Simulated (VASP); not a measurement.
# ScH (I4/mmm) in VASP: a series of runs, part 2 of 2

VASP 6.6.1. Earlier steps stand in the parts before.

### Step 3. Relaxation of cell and atoms, PBE

Contents of INCAR:

```
SYSTEM = ScH
  ALGO = Normal
  EDIFF = 1E-6
  EDIFFG = -0.025
  ENCUT = 600
  GGA = PE
  IBRION = 2
  ISIF = 3
  ISMEAR = 0
  LASPH = .True.
  LCHARG = .False.
  LREAL = .False.
  LWAVE = .False.
  NELM = 100
  NSW = 90
  PREC = Accurate
  SIGMA = 0.1
```

Contents of KPOINTS:

```
k-points
0
Gamma
  14 14 14
  0 0 0
```

Contents of POSCAR:

```
ScH
1.0
    3.2117906055      0.0557936634      0.0128928852
    1.5562781936      2.8101238700      0.0181084738
    1.5806553144      0.9451688030      2.6334903675
Sc H
1 1
Direct
    0.0000000000      0.0000000000      0.0000000000
    0.5000000000      0.5000000000      0.5000000000
```

Potentials or basis: VASP PAW PBE potentials, release 64 (Sc_sv, H).

The run is started by

```sh
cat potpaw_PBE.64/Sc_sv/POTCAR potpaw_PBE.64/H/POTCAR > POTCAR
mpirun -np 1 vasp_std > vasp.out
```

OUTCAR:

```text
SYSTEM = ScH
   EDIFF = 1E-6
   EDIFFG = -0.025
   ENCUT = 600
   GGA = PE
   IBRION = 2
   ISIF = 3
   ISMEAR = 0
   LASPH = .True.
   LREAL = .False.
   NELM = 100
   NSW = 90
   PREC = Accurate

 ion  position               nearest neighbor table
   1  0.000  0.000  0.000-
   2  0.500  0.500  0.500-

  LATTYP: Found a face centered orthorhombic cell.
 ALAT       =     4.5411264513
 B/A-ratio  =     1.0007718306
 C/A-ratio  =     1.0007958344

  Lattice vectors:

 A1 = (  -1.6555124119,   2.7543302066,   0.0052155886)
 A2 = (   1.5562781936,   2.8101238700,   0.0181084738)
 A3 = (  -0.0243771208,   1.8649550670,  -2.6153818937)

Analysis of symmetry for initial positions (statically):
=====================================================================
 Subroutine PRICEL returns:
 Original cell was already a primitive cell.

 Routine SETGRP: Setting up the symmetry group for a
 face centered orthorhombic supercell.

 Subroutine GETGRP returns: Found  8 space group operations
 (whereof  8 operations were pure point group operations)
 out of a pool of  8 trial point group operations.

The static configuration has the point symmetry D_2h.

Analysis of symmetry for dynamics (positions and initial velocities):
=====================================================================
 Subroutine PRICEL returns:
 Original cell was already a primitive cell.

 Routine SETGRP: Setting up the symmetry group for a
 face centered orthorhombic supercell.

 Subroutine GETGRP returns: Found  8 space group operations
 (whereof  8 operations were pure point group operations)
 out of a pool of  8 trial point group operations.

The dynamic configuration has the point symmetry D_2h.

 Subroutine INISYM returns: Found  8 space group operations
 (whereof  8 operations are pure point group operations),
 and found     1 'primitive' translations
[... 119 lines left out ...]
   LORBIT       =      0    0 simple, 1 ext, 2 COOP (PROOUT), +10 PAW based schemes
   GGA     = PE    functional components
   LHFCALC =     F    Hartree Fock is set to
   AEXX    =    0.0000 exact exchange contribution
   IVDW    =     0    specifies the selected vdW correction
   LEPSILON=     F    determine dielectric tensor
   LRPA    =     F    only Hartree local field effects (RPA)
 conjugate gradient relaxation of ions
 non-spin polarized calculation
 Gauss-broadening in eV      SIGMA  =   0.10
  energy-cutoff  :      600.00
  volume of cell :       23.45
 maximum number of plane-waves:       801
 NGX is ok and might be reduce to    28

 number of electron      12.0000002 magnetization

 Free energy of the ion-electron system (eV)
  ---------------------------------------------------
  ext. energy  EPLUGINS =         0.00000000
  ---------------------------------------------------
  free energy    TOTEN  =       -10.32535563 eV

  energy without entropy =      -10.31666840  energy(sigma->0) =      -10.32101201

 E-fermi :   4.9694     XC(G=0): -10.6353

 val. band max:        4.9588759482   @ k =   0.2857  -0.2857   0.0714
 cond. band min:       4.9724967711   @ k =   0.3571   0.1429   0.1429
 fundamental gap:      0.0136208229
 Fermi energy:         4.9694412504

 k-point     1 :       0.0000    0.0000    0.0000
  band No.  band energies     occupation
      1     -44.3305      2.00000
      2     -22.7385      2.00000
      3     -22.7382      2.00000
      4     -22.7382      2.00000
      5      -3.5499      2.00000
      6       6.3888      0.00000
      7       6.3890      0.00000
      8       6.3947      0.00000
      9       7.8805      0.00000
     10       7.8865      0.00000
[... 287 lines left out ...]
 k-point    24 :       0.2857    0.1429    0.0000
  band No.  band energies     occupation
      1     -44.2841      2.00000
      2     -22.9957      2.00000
      3     -22.8035      2.00000
      4     -22.7980      2.00000
      5      -2.0329      2.00000
      6       5.0478      0.26808
      7       5.9766      0.00000
      8       6.8415      0.00000
      9       7.4864      0.00000
     10       8.3400      0.00000

 [... further k-points ...]

------------------------ aborting loop because EDIFF is reached ----------------------------------------

  FORCE on cell =-STRESS in cart. coord.  units (eV):
  Direction    XX          YY          ZZ          XY          YZ          ZX
  --------------------------------------------------------------------------------------
  -------------------------------------------------------------------------------------
  Total        0.0279310      0.0266539      0.0272638      0.0011342     -0.0009819     -0.0015334
  in kB        1.9084725      1.8212121      1.8628803      0.0774957     -0.0670905     -0.1047715
  external PRESSURE =       1.8641883 kB  Pullay stress =       0.0000000 kB

 VOLUME and BASIS-vectors are now :
 -----------------------------------------------------------------------------
  energy-cutoff  :      600.00
  volume of cell :       23.45
      direct lattice vectors                 reciprocal lattice vectors
     3.211790606  0.055793663  0.012892885     0.314876502 -0.173565693 -0.126699661
     1.556278194  2.810123870  0.018108474    -0.005746520  0.359848711 -0.125701811
     1.580655314  0.945168803  2.633490367    -0.001502039 -0.001624668  0.381208834

 POSITION                                       TOTAL-FORCE (eV/Angst)
 -----------------------------------------------------------------------------------
      0.00000      0.00000      0.00000         0.000000     -0.000000      0.000000
      3.17436      1.90554      1.33225         0.000000      0.000000     -0.000000
 -----------------------------------------------------------------------------------
    total drift:                                0.000000     -0.000000     -0.000000

  FREE ENERGIE OF THE ION-ELECTRON SYSTEM (eV)
  ---------------------------------------------------
  free  energy   TOTEN  =       -10.3253556333 eV

  energy  without entropy=      -10.3166683954  energy(sigma->0) =      -10.32101201

 reached required accuracy - stopping structural energy minimisation
```

OSZICAR:

```text
N       E                     dE             d eps       ncg     rms          rms(c)
DAV:   1     0.856443038814E+02    0.85644E+02   -0.64680E+03  8568   0.141E+03
DAV:   2    -0.892602795786E+01   -0.94570E+02   -0.93327E+02  8586   0.362E+02
DAV:   3    -0.113550479350E+02   -0.24290E+01   -0.23709E+01 13232   0.736E+01
DAV:   4    -0.113834207828E+02   -0.28373E-01   -0.28102E-01 13400   0.568E+00
DAV:   5    -0.113836231838E+02   -0.20240E-03   -0.20221E-03 12186   0.354E-01    0.789E+00
DAV:   6    -0.104214290277E+02    0.96219E+00   -0.24322E+00 13378   0.208E+01    0.251E+00
DAV:   7    -0.103285147690E+02    0.92914E-01   -0.43997E-01 13520   0.720E+00    0.686E-01
DAV:   8    -0.103256064846E+02    0.29083E-02   -0.19949E-02 12618   0.235E+00    0.257E-01
DAV:   9    -0.103256278189E+02   -0.21334E-04   -0.62211E-03 13354   0.110E+00    0.125E-01
DAV:  10    -0.103253590083E+02    0.26881E-03   -0.16335E-03 12938   0.526E-01    0.111E-02
DAV:  11    -0.103253562083E+02    0.27999E-05   -0.20932E-05 13420   0.688E-02    0.454E-03
DAV:  12    -0.103253556333E+02    0.57502E-06   -0.89896E-07  7336   0.727E-03
   1 F= -.10325356E+02 E0= -.10321012E+02  d E =-.103254E+02
```

It took 3 min on 1 thread of AMD EPYC 7R43 (Zen 3), shared host; peak memory 0.24 GiB.

Results:

| Quantity | Value |
| --- | --- |
| Free energy | -10.3254 eV |
| Pressure after relaxing | 0.2 GPa |
| Band gap on the k mesh | zero (bands 6 and 7 overlap by 1.72 eV) |

Final structure:
```
Sc H
1.0
     3.21179    0.05579    0.01289
     1.55628    2.81012    0.01811
     1.58066    0.94517    2.63349
Sc H
1 1
Direct
  0.00000 0.00000 0.00000
  0.50000 0.50000 0.50000
```

Levels at points of the mesh, in eV from the Fermi level:
```
           k point  band 3  band 4  band 5  band 6  band 7  band 8  band 9  band 10
(0.00, 0.00, 0.00)  -27.71  -27.71   -8.52    1.42    1.42    1.43    2.91     2.92
(0.50, 0.00, 0.00)  -27.77  -27.77   -4.86   -2.47    1.05    1.06    3.93     3.93
(0.50, 0.50, 0.00)  -27.88  -27.88   -6.05   -1.01    1.21    3.92    4.24     4.25
(0.50, 0.00, 0.50)  -27.88  -27.88   -6.05   -1.01    1.20    3.92    4.24     4.25
(0.00, 0.50, 0.50)  -27.88  -27.88   -6.06   -1.01    1.20    3.92    4.24     4.25
```
